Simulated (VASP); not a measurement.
# ZrS2 in VASP: single point with revPBE+D3(BJ)

Aim: the single point of ZrS2 with revPBE+D3(BJ).

Program: VASP 6.6.1. These are calculated values, not measurements. Logs are shortened: lines on timing, memory, paths and dates and some standing lists are left out, and cuts for length are marked.

### Step 1. The cell of the first run

The cell holds a slab with vacuum, 3 atoms: a = 3.622 Å, b = 3.622 Å, c = 23.980 Å, α = 90.00°, β = 90.00°, γ = 120.00°.

### Step 2. Single point, revPBE+D3(BJ)

INCAR reads:

```
ALGO = Normal
DIPOL = 0.5 0.5 0.620
EDIFF = 1E-6
ENCUT = 400
GGA = RE
GGA_COMPAT = False
IDIPOL = 3
ISIF = 2
ISMEAR = 0
IVDW = 12
LASPH = True
LCHARG = False
LDIPOL = True
LREAL = False
LWAVE = False
NBANDS = 19
NELM = 120
NELMDL = -8
PREC = Accurate
SIGMA = 0.04
```

KPOINTS reads:

```
k-points
0
Gamma
  12 12 1
```

POSCAR reads:

```
ZrS2
1.0
    3.6220605888      0.0000000000      0.0000000000
   -1.8110302944      3.1367964839      0.0000000000
    0.0000000000      0.0000000000     23.9800000000
S Zr
2 1
Direct
    0.0000000000      0.0000000000      0.5586191511
    0.3333333333      0.6666666667      0.6810859717
    0.6666666667      0.3333333333      0.6196367533
```

Potentials or basis: VASP PAW PBE potentials, release 64 (S, Zr_sv).

Command:

```bash
$ cat potpaw_PBE.64/S/POTCAR potpaw_PBE.64/Zr_sv/POTCAR > POTCAR
$ mpirun -np 1 vasp_std > vasp.out
```

OUTCAR:

```text
EDIFF = 1E-6
   ENCUT = 400
   GGA = RE
   ISIF = 2
   ISMEAR = 0
   IVDW = 12
   LASPH = True
   LREAL = False
   NELM = 120
   NELMDL = -8
   PREC = Accurate
 IVDW          = 12

 ion  position               nearest neighbor table
   1  0.000  0.000  0.559-   3 2.55   3 2.55   3 2.55
   2  0.333  0.667  0.681-   3 2.56   3 2.56   3 2.56
   3  0.667  0.333  0.620-   1 2.55   1 2.55   1 2.55   2 2.56   2 2.56   2 2.56

  LATTYP: Found a hexagonal cell.
 ALAT       =     3.6220605888
 C/A-ratio  =     6.6205408253

  Lattice vectors:

 A1 = (   3.6220605888,   0.0000000000,   0.0000000000)
 A2 = (  -1.8110302944,   3.1367964839,   0.0000000000)
 A3 = (   0.0000000000,   0.0000000000,  23.9800000000)

Analysis of symmetry for initial positions (statically):
=====================================================================
 Subroutine PRICEL returns:
 Original cell was already a primitive cell.

 Routine SETGRP: Setting up the symmetry group for a
 hexagonal supercell.

 Subroutine GETGRP returns: Found  6 space group operations
 (whereof  6 operations were pure point group operations)
 out of a pool of 24 trial point group operations.

The static configuration has the point symmetry C_3v.

Analysis of symmetry for dynamics (positions and initial velocities):
=====================================================================
 Subroutine PRICEL returns:
 Original cell was already a primitive cell.

 Routine SETGRP: Setting up the symmetry group for a
 hexagonal supercell.

 Subroutine GETGRP returns: Found  6 space group operations
 (whereof  6 operations were pure point group operations)
 out of a pool of 24 trial point group operations.

The dynamic configuration has the point symmetry C_3v.

 Subroutine INISYM returns: Found  6 space group operations
 (whereof  6 operations are pure point group operations),
 and found     1 'primitive' translations

----------------------------------------------------------------------------------------

                                     Primitive cell

  volume of cell :     272.4528

  direct lattice vectors                    reciprocal lattice vectors
     3.622060589  0.000000000  0.000000000     0.276085939  0.159398291  0.000000000
    -1.811030294  3.136796484  0.000000000     0.000000000  0.318796583  0.000000000
     0.000000000  0.000000000 23.980000000     0.000000000  0.000000000  0.041701418

  length of vectors
     3.622060589  3.622060589 23.980000000     0.318796583  0.318796583  0.041701418

  position of ions in fractional coordinates (direct lattice)
     0.000000000  0.000000000  0.558619151
     0.333333333  0.666666667  0.681085972
     0.666666667  0.333333333  0.619636753

  ion indices of the primitive-cell ions
   primitive index   ion index
                 1           1
                 2           2
                 3           3

----------------------------------------------------------------------------------------

 KPOINTS: k-points

Automatic generation of k-mesh.
 Grid dimensions read from file:
 generate k-points for:   12   12    1

 Generating k-lattice:

  Cartesian coordinates                     Fractional coordinates (reciprocal lattice)
     0.023007162  0.013283191  0.000000000     0.083333333  0.000000000  0.000000000
     0.000000000  0.026566382  0.000000000     0.000000000  0.083333333  0.000000000
     0.000000000  0.000000000  0.041701418     0.000000000  0.000000000  1.000000000

  Length of vectors
     0.026566382  0.026566382  0.041701418

  Shift w.r.t. Gamma in fractional coordinates (k-lattice)
     0.000000000  0.000000000  0.000000000

 Subroutine IBZKPT returns following result:
 ===========================================

 Found     19 irreducible k-points:

 Following reciprocal coordinates:
            Coordinates               Weight
  0.000000  0.000000  0.000000      1.000000
  0.083333 -0.000000  0.000000      6.000000
  0.166667  0.000000  0.000000      6.000000
  0.250000  0.000000  0.000000      6.000000
  0.333333 -0.000000  0.000000      6.000000
  0.416667 -0.000000  0.000000      6.000000
[... 11 lines left out ...]
  0.333333  0.250000  0.000000     12.000000
  0.333333  0.333333  0.000000      2.000000
   k-points           NKPTS =     19   k-points in BZ     NKDIM =     19   number of bands    NBANDS=     19
   number of dos      NEDOS =    301   number of ions     NIONS =      3
   total plane-waves  NPLWV =  92160
   dimension x,y,z NGX =    24 NGY =   24 NGZ =  160
   dimension x,y,z NGXF=    48 NGYF=   48 NGZF=  320
   ions per type =               2   1
   NGX,Y,Z   is equivalent  to a cutoff of  11.02, 11.02, 11.09 a.u.
   NGXF,Y,Z  is equivalent  to a cutoff of  22.03, 22.03, 22.18 a.u.
 SYSTEM =  unknown system
   PREC   = accura    normal or accurate (medium, high low for compatibility)
   ISTART =      0    job   : 0-new  1-cont  2-samecut
   ICHARG =      2    charge: 1-file 2-atom 10-const
   ISPIN  =      1    spin polarized calculation?
   LNONCOLLINEAR =      F non collinear calculations
   LSORBIT =      F    spin-orbit coupling
   LASPH  =      T    aspherical Exc in radial PAW
   ENCUT  =  400.0 eV  29.40 Ry    5.42 a.u.   5.91  5.91 39.11*2*pi/ulx,y,z
   NELM   =    120;   NELMIN=  2; NELMDL= -8     # of ELM steps
   EDIFF  = 0.1E-05   stopping-criterion for ELM
   LREAL  =      F    real-space projection
   EDIFFG = 0.1E-04   stopping-criterion for IOM
   NSW    =      0    number of steps for IOM
   IBRION =     -1    ionic relax: 0-MD 1-quasi-New 2-CG
   NFREE  =      0    steps in history (QN), initial steepest desc. (CG)
   ISIF   =      2    stress and relaxation
   ISYM   =      2    0-nonsym 1-usesym 2-fastsym
   POTIM  = 0.5000    time-step for ionic-motion
   TEBEG  =    0.0;   TEEND  =   0.0 temperature during run
   PSTRESS=    0.0 pullay stress
   NELECT =      24.0000    total number of electrons
   NUPDOWN=      -1.0000    fix difference up-down
   EMIN   =  10.00;   EMAX   =-10.00  energy-range for DOS
   EFERMI =   0.00;   METHOD = LEGACY
   ISMEAR =     0;   SIGMA  =   0.04  broadening in eV -4-tet -1-fermi 0-gaus
   EFERMI_NEDOS =   21; number of points for ismear=-14 and -15
   IALGO  =     38    algorithm
   IMIX   =      4    mixing-type and parameters
     AMIX     =   0.40;   BMIX     =  1.00
     AMIX_MAG =   1.60;   BMIX_MAG =  1.00
  volume/ion in A,a.u.               =      90.82       612.87
  Fermi-wavevector in a.u.,A,eV,Ry     =   0.728419  1.376513  7.219181  0.530595
  Thomas-Fermi vector in A             =   1.819888
   LORBIT       =      0    0 simple, 1 ext, 2 COOP (PROOUT), +10 PAW based schemes
   GGA     = RE    functional components
   LHFCALC =     F    Hartree Fock is set to
   AEXX    =    0.0000 exact exchange contribution
   IVDW    =    12    specifies the selected vdW correction
   LEPSILON=     F    determine dielectric tensor
   LRPA    =     F    only Hartree local field effects (RPA)
 non-spin polarized calculation
 Gauss-broadening in eV      SIGMA  =   0.04
  energy-cutoff  :      400.00
  volume of cell :      272.45
 maximum number of plane-waves:      4980
 NGX is ok and might be reduce to    24
   NGX = 11   NGY = 11   NGZ = 79

 dipolmoment           0.000000      0.000000     -0.000001 electrons x Angstroem

 number of electron      24.0000007 magnetization

 dipolmoment           0.000000      0.000000      0.002097 electrons x Angstroem

 Free energy of the ion-electron system (eV)
  ---------------------------------------------------
  ext. energy  EPLUGINS =         0.00000000
  ---------------------------------------------------
  free energy    TOTEN  =       -20.57499372 eV

  energy without entropy =      -20.57499372  energy(sigma->0) =      -20.57499372

 E-fermi :  -3.3301     XC(G=0):  -2.7801

 val. band max:       -3.5556629932   @ k =   0.0000   0.0000   0.0000
 cond. band min:      -2.4991965474   @ k =   0.5000   0.0000   0.0000
 fundamental gap:      1.0564664458
 Fermi energy:        -3.3300587705

 k-point     1 :       0.0000    0.0000    0.0000
  band No.  band energies     occupation
      1     -52.4179      2.00000
      2     -30.4910      2.00000
      3     -30.3215      2.00000
      4     -30.3215      2.00000
      5     -16.0556      2.00000
      6     -14.9083      2.00000
[... 11 lines left out ...]
     18       1.9743      0.00000
     19       2.3147      0.00000

 k-point     2 :       0.0833   -0.0000    0.0000
  band No.  band energies     occupation
      1     -52.4164      2.00000
      2     -30.4866      2.00000
      3     -30.3417      2.00000
      4     -30.3258      2.00000
      5     -15.9818      2.00000
      6     -14.9176      2.00000
[... 11 lines left out ...]
     18       2.1585      0.00000
     19       2.4540      0.00000

 k-point     3 :       0.1667    0.0000    0.0000
  band No.  band energies     occupation
      1     -52.4123      2.00000
      2     -30.4747      2.00000
      3     -30.3963      2.00000
      4     -30.3376      2.00000
      5     -15.7769      2.00000
      6     -14.9413      2.00000
[... 11 lines left out ...]
     18       2.5941      0.00000
     19       2.8252      0.00000

 k-point     4 :       0.2500    0.0000    0.0000
  band No.  band energies     occupation
      1     -52.4067      2.00000
      2     -30.4727      2.00000
      3     -30.4555      2.00000
      4     -30.3536      2.00000
      5     -15.4958      2.00000
      6     -14.9597      2.00000
[... 297 lines left out ...]
     18       4.5411      0.00000
     19       4.5874      0.00000

 k-point    18 :       0.3333    0.2500    0.0000
  band No.  band energies     occupation
      1     -52.3935      2.00000
      2     -30.5598      2.00000
      3     -30.4742      2.00000
      4     -30.4185      2.00000
      5     -14.9593      2.00000
      6     -14.7910      2.00000
[... 11 lines left out ...]
     18       4.6954      0.00000
     19       4.9655      0.00000

 k-point    19 :       0.3333    0.3333    0.0000
  band No.  band energies     occupation
      1     -52.3927      2.00000
      2     -30.5234      2.00000
      3     -30.5224      2.00000
      4     -30.4166      2.00000
      5     -14.8731      2.00000
      6     -14.8363      2.00000
[... 11 lines left out ...]
     18       5.0776      0.00000
     19       5.6341      0.00000

------------------------ aborting loop because EDIFF is reached ----------------------------------------

 vacuum level on the upper side and lower side of the slab       (xc-potential included)        -0.001        -0.033

 Edisp (eV)   -1.47496

 E8    (eV) :    -1.0516

  FORCE on cell =-STRESS in cart. coord.  units (eV):
  Direction    XX          YY          ZZ          XY          YZ          ZX
  --------------------------------------------------------------------------------------
  -------------------------------------------------------------------------------------
  Total       0.29728     0.29728     0.16249     0.00000     0.00000     0.00000
  in kB       1.74816     1.74816     0.95554     0.00000     0.00000     0.00000
  external pressure =        1.48 kB  Pullay stress =        0.00 kB

 VOLUME and BASIS-vectors are now :
 -----------------------------------------------------------------------------
  energy-cutoff  :      400.00
  volume of cell :      272.45
      direct lattice vectors                 reciprocal lattice vectors
     3.622060589  0.000000000  0.000000000     0.276085939  0.159398291  0.000000000
    -1.811030294  3.136796484  0.000000000     0.000000000  0.318796583  0.000000000
     0.000000000  0.000000000 23.980000000     0.000000000  0.000000000  0.041701418

 POSITION                                       TOTAL-FORCE (eV/Angst)
 -----------------------------------------------------------------------------------
      0.00000      0.00000     13.39569        -0.000000     -0.000000     -0.114784
     -0.00000      2.09120     16.33244        -0.000000     -0.000000      0.027214
      1.81103      1.04560     14.85889         0.000000      0.000000      0.087571
 -----------------------------------------------------------------------------------
    total drift:                               -0.000000      0.000000      0.000542

  FREE ENERGIE OF THE ION-ELECTRON SYSTEM (eV)
  ---------------------------------------------------
  free  energy   TOTEN  =       -22.0499520491 eV

  energy  without entropy=      -22.0499520491  energy(sigma->0) =      -22.04995205

 vacuum level on the upper side and lower side of the slab         2.640         2.608
```

It took 80 s on 1 thread of Intel Xeon Platinum 8375C at 2.90GHz (Ice Lake), shared host; peak memory 0.32 GiB.

What came out:

```yaml
Free_energy: -22.0500 eV
Largest_force: 0.115 eV/Å
Band_gap_on_the_k_mesh: 1.06 eV (least direct gap 1.71 eV)
Dispersion_energy_per_atom: -0.492 eV
```

Forces in eV/Å, atoms in the order of the input:
```
S    0.000  0.000 -0.115
S    0.000  0.000  0.027
Zr   0.000  0.000  0.088
```

Caveat: the PAW data sets were made with another functional, which shifts forces and pressure a little.
